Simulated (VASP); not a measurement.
# ZnO (I-43m) in VASP: relaxation of cell and atoms with PBE

Aim: the relaxation of cell and atoms of ZnO with PBE.

Program: VASP 6.6.1. These are calculated values, not measurements. Logs are shortened: lines on timing, memory, paths and dates and some standing lists are left out, and cuts for length are marked.

**1. The cell of the first run**

Symmetry: I-43m, No. 217, cubic system. Conventional cell: a = 6.270 Å, b = 6.270 Å, c = 6.270 Å, α = 90.00°, β = 90.00°, γ = 90.00°. Within 2.5 Å of Zn (site symmetry 3m) lie 4 O at 1.88 to 2.05 Å. O (site symmetry 3m) has 4 Zn at 1.88 to 2.05 Å within 2.5 Å.

The cell was generated, and may not be a known phase.

**2. Relaxation of cell and atoms, PBE**

The input, INCAR:

```
SYSTEM = ZnO
ALGO = Normal
EDIFF = 1E-7
EDIFFG = -0.01
ENCUT = 600
GGA = PE
IBRION = 2
ISIF = 3
ISMEAR = 0
LASPH = .True.
LCHARG = .False.
LREAL = .False.
LWAVE = .False.
NELM = 60
NSW = 100
PREC = Accurate
SIGMA = 0.02
```

The input, KPOINTS:

```
k-points
0
Gamma
  6 6 6
  0 0 0
```

The input, POSCAR:

```
ZnO
1.0
   -3.1350434774      3.1350434774      3.1350434774
    3.1350434774     -3.1350434774      3.1350434774
    3.1350434774      3.1350434774     -3.1350434774
Zn O
4 4
Direct
    0.3295250965      0.3295250965      0.3295250965
    0.0000000000      0.0000000000      0.6704749035
    0.0000000000      0.6704749035      0.0000000000
    0.6704749035      0.0000000000      0.0000000000
    0.6762592750      0.6762592750      0.6762592750
    0.0000000000      0.0000000000      0.3237407250
    0.0000000000      0.3237407250      0.0000000000
    0.3237407250      0.0000000000      0.0000000000
```

Potentials or basis: VASP PAW PBE potentials, release 64 (Zn, O).

Started as:

```bash
$ cat potpaw_PBE.64/Zn/POTCAR potpaw_PBE.64/O/POTCAR > POTCAR
$ mpirun -np 1 vasp_std > vasp.out
```

OUTCAR:

```text
SYSTEM = ZnO
   EDIFF = 1E-7
   EDIFFG = -0.01
   ENCUT = 600
   GGA = PE
   IBRION = 2
   ISIF = 3
   ISMEAR = 0
   LASPH = .True.
   LREAL = .False.
   NELM = 60
   NSW = 100
   PREC = Accurate

 ion  position               nearest neighbor table
   1  0.330  0.330  0.330-   5 1.88   6 2.05   7 2.05   8 2.05   2 2.92   3 2.92   4 2.92
   2  0.000  0.000  0.670-   6 1.88   5 2.05   7 2.05   8 2.05   3 2.92   4 2.92   1 2.92
   3  0.000  0.670  0.000-   7 1.88   6 2.05   5 2.05   8 2.05   2 2.92   4 2.92   1 2.92
   4  0.670  0.000  0.000-   8 1.88   6 2.05   7 2.05   5 2.05   2 2.92   3 2.92   1 2.92
   5  0.676  0.676  0.676-   1 1.88   2 2.05   3 2.05   4 2.05
   6  0.000  0.000  0.324-   2 1.88   1 2.05   3 2.05   4 2.05
   7  0.000  0.324  0.000-   3 1.88   2 2.05   1 2.05   4 2.05
   8  0.324  0.000  0.000-   4 1.88   2 2.05   3 2.05   1 2.05

  LATTYP: Found a body centered cubic cell.
 ALAT       =     6.2700869548

  Lattice vectors:

 A1 = (  -3.1350434774,   3.1350434774,   3.1350434774)
 A2 = (   3.1350434774,  -3.1350434774,   3.1350434774)
 A3 = (   3.1350434774,   3.1350434774,  -3.1350434774)

Analysis of symmetry for initial positions (statically):
=====================================================================
 Subroutine PRICEL returns:
 Original cell was already a primitive cell.

 Routine SETGRP: Setting up the symmetry group for a
 body centered cubic supercell.

 Subroutine GETGRP returns: Found 24 space group operations
 (whereof 24 operations were pure point group operations)
 out of a pool of 48 trial point group operations.

The static configuration has the point symmetry T_d .

Analysis of symmetry for dynamics (positions and initial velocities):
=====================================================================
 Subroutine PRICEL returns:
 Original cell was already a primitive cell.

 Routine SETGRP: Setting up the symmetry group for a
 body centered cubic supercell.

 Subroutine GETGRP returns: Found 24 space group operations
 (whereof 24 operations were pure point group operations)
 out of a pool of 48 trial point group operations.

The dynamic configuration has the point symmetry T_d .

 Subroutine INISYM returns: Found 24 space group operations
 (whereof 24 operations are pure point group operations),
 and found     1 'primitive' translations

----------------------------------------------------------------------------------------

                                     Primitive cell

  volume of cell :     123.2511

[... 82 lines left out ...]
   PREC   = accura    normal or accurate (medium, high low for compatibility)
   ISTART =      0    job   : 0-new  1-cont  2-samecut
   ICHARG =      2    charge: 1-file 2-atom 10-const
   ISPIN  =      1    spin polarized calculation?
   LNONCOLLINEAR =      F non collinear calculations
   LSORBIT =      F    spin-orbit coupling
   LASPH  =      T    aspherical Exc in radial PAW
   ENCUT  =  600.0 eV  44.10 Ry    6.64 a.u.  10.85 10.85 10.85*2*pi/ulx,y,z
   NELM   =     60;   NELMIN=  2; NELMDL= -5     # of ELM steps
   EDIFF  = 0.1E-06   stopping-criterion for ELM
   LREAL  =      F    real-space projection
   EDIFFG = -.1E-01   stopping-criterion for IOM
   NSW    =    100    number of steps for IOM
   IBRION =      2    ionic relax: 0-MD 1-quasi-New 2-CG
   NFREE  =      1    steps in history (QN), initial steepest desc. (CG)
   ISIF   =      3    stress and relaxation
   ISYM   =      2    0-nonsym 1-usesym 2-fastsym
   POTIM  = 0.5000    time-step for ionic-motion
   TEBEG  =    0.0;   TEEND  =   0.0 temperature during run
   PSTRESS=    0.0 pullay stress
   NELECT =      72.0000    total number of electrons
   NUPDOWN=      -1.0000    fix difference up-down
   EMIN   =  10.00;   EMAX   =-10.00  energy-range for DOS
   EFERMI =   0.00;   METHOD = LEGACY
   ISMEAR =     0;   SIGMA  =   0.02  broadening in eV -4-tet -1-fermi 0-gaus
   EFERMI_NEDOS =   21; number of points for ismear=-14 and -15
   IALGO  =     38    algorithm
   IMIX   =      4    mixing-type and parameters
     AMIX     =   0.40;   BMIX     =  1.00
     AMIX_MAG =   1.60;   BMIX_MAG =  1.00
  volume/ion in A,a.u.               =      15.41       103.97
  Fermi-wavevector in a.u.,A,eV,Ry     =   1.368533  2.586153 25.482133  1.872884
  Thomas-Fermi vector in A             =   2.494489
   LORBIT       =      0    0 simple, 1 ext, 2 COOP (PROOUT), +10 PAW based schemes
   GGA     = PE    functional components
   LHFCALC =     F    Hartree Fock is set to
   AEXX    =    0.0000 exact exchange contribution
   IVDW    =     0    specifies the selected vdW correction
   LEPSILON=     F    determine dielectric tensor
   LRPA    =     F    only Hartree local field effects (RPA)
 conjugate gradient relaxation of ions
 non-spin polarized calculation
 Gauss-broadening in eV      SIGMA  =   0.02
  energy-cutoff  :      600.00
  volume of cell :      123.25
 maximum number of plane-waves:      4130
 NGX is ok and might be reduce to    48

--------------------------------------- Ionic step        1  -------------------------------------------

 number of electron      71.9999989 magnetization

 Free energy of the ion-electron system (eV)
  ---------------------------------------------------
  ext. energy  EPLUGINS =         0.00000000
  ---------------------------------------------------
  free energy    TOTEN  =       -34.85583857 eV

  energy without entropy =      -34.85583857  energy(sigma->0) =      -34.85583857

------------------------ aborting loop because EDIFF is reached ----------------------------------------

  FORCE on cell =-STRESS in cart. coord.  units (eV):
  Direction    XX          YY          ZZ          XY          YZ          ZX
  --------------------------------------------------------------------------------------
  -------------------------------------------------------------------------------------
  Total        0.5146288      0.5146288      0.5146288      0.0000000     -0.0000000      0.0000000
  in kB        6.6898123      6.6898123      6.6898123      0.0000000     -0.0000000      0.0000000
  external PRESSURE =       6.6898123 kB  Pullay stress =       0.0000000 kB
[... 71 lines left out ...]
--------------------------------------- Ionic step        3  -------------------------------------------

 number of electron      71.9999992 magnetization

 Free energy of the ion-electron system (eV)
  ---------------------------------------------------
  ext. energy  EPLUGINS =         0.00000000
  ---------------------------------------------------
  free energy    TOTEN  =       -34.85751344 eV

  energy without entropy =      -34.85751344  energy(sigma->0) =      -34.85751344

 E-fermi :  -0.5544     XC(G=0):  -9.1719

 val. band max:       -0.6594502055   @ k =   0.0000   0.0000   0.0000
 cond. band min:       0.6600455705   @ k =   0.0000   0.0000   0.0000
 fundamental gap:      1.3194957760
 Fermi energy:        -0.5544193077

 k-point     1 :       0.0000    0.0000    0.0000
  band No.  band energies     occupation
      1     -18.0981      2.00000
      2     -17.2258      2.00000
      3     -17.2258      2.00000
      4     -17.2258      2.00000
      5      -6.1809      2.00000
      6      -6.1809      2.00000
[... 760 lines left out ...]
  FREE ENERGIE OF THE ION-ELECTRON SYSTEM (eV)
  ---------------------------------------------------
  free  energy   TOTEN  =       -34.8575134376 eV

  energy  without entropy=      -34.8575134376  energy(sigma->0) =      -34.85751344

 reached required accuracy - stopping structural energy minimisation
```

OSZICAR:

```text
N       E                     dE             d eps       ncg     rms          rms(c)
DAV:   1     0.778299418953E+03    0.77830E+03   -0.38497E+04  1376   0.248E+03
DAV:   2     0.858057808835E+02   -0.69249E+03   -0.66575E+03  1464   0.550E+02
DAV:   3    -0.355125911238E+02   -0.12132E+03   -0.11952E+03  1496   0.213E+02
[... 32 lines left out ...]
DAV:   5    -0.348575145717E+02   -0.12491E-05   -0.76220E-05  1703   0.791E-02    0.735E-03
DAV:   6    -0.348575137713E+02    0.80040E-06   -0.50679E-06  1796   0.542E-02    0.290E-03
DAV:   7    -0.348575135825E+02    0.18871E-06   -0.20346E-06  1682   0.140E-02    0.255E-03
DAV:   8    -0.348575134597E+02    0.12287E-06   -0.69149E-07  1493   0.145E-02    0.701E-04
DAV:   9    -0.348575134376E+02    0.22072E-07   -0.27096E-08   718   0.244E-03
   3 F= -.34857513E+02 E0= -.34857513E+02  d E =-.167487E-02
```

Run time: 4.1 min. Hardware: 1 thread of AMD EPYC 9R45 (Zen 5), shared host; peak memory 0.33 GiB.

What came out:

```
Free energy                           : -34.8575 eV
Relaxed volume                        : 15.51 Å³/atom
Relaxed cell                          : a = 5.442 Å, b = 5.442 Å, c = 5.442 Å, α = 109.47°, β = 109.47°, γ = 109.47°
Space group after relaxing (to 0.1 Å) : I-43m (No. 217)
Energy gained by relaxing             : 0.2 meV/atom
Ionic steps                           : 3
Pressure after relaxing               : 0.0 GPa
Largest force after relaxing          : 0.010 eV/Å
Band gap on the k mesh                : 1.32 eV
```

Forces on the atoms (eV/Å):
```
Zn  -0.003 -0.003 -0.003
Zn   0.003  0.003 -0.003
Zn   0.003 -0.003  0.003
Zn  -0.003  0.003  0.003
O    0.006  0.006  0.006
O   -0.006 -0.006  0.006
O   -0.006  0.006 -0.006
O    0.006 -0.006 -0.006
```

The path:
```tsv
step	energy change (eV)	largest force (eV/Å)	pressure (GPa)	volume (Å³)
1	0.0000	0.0133	0.67	123.25
2	-0.0014	0.0095	-0.31	124.40
3	-0.0017	0.0098	0.02	124.05
```

Final structure:
```yaml
crystal:
  lattice:
    - [-3.14184, 3.14184, 3.14184]
    - [3.14184, -3.14184, 3.14184]
    - [3.14184, 3.14184, -3.14184]
  atoms:
    - { symbol: Zn, position: [0.32954, 0.32954, 0.32954] }
    - { symbol: Zn, position: [0.00000, 0.00000, 0.67046] }
    - { symbol: Zn, position: [0.00000, 0.67046, 0.00000] }
    - { symbol: Zn, position: [0.67046, 0.00000, 0.00000] }
    - { symbol: O, position: [0.67634, 0.67634, 0.67634] }
    - { symbol: O, position: [0.00000, 0.00000, 0.32366] }
    - { symbol: O, position: [0.00000, 0.32366, 0.00000] }
    - { symbol: O, position: [0.32366, 0.00000, 0.00000] }
```
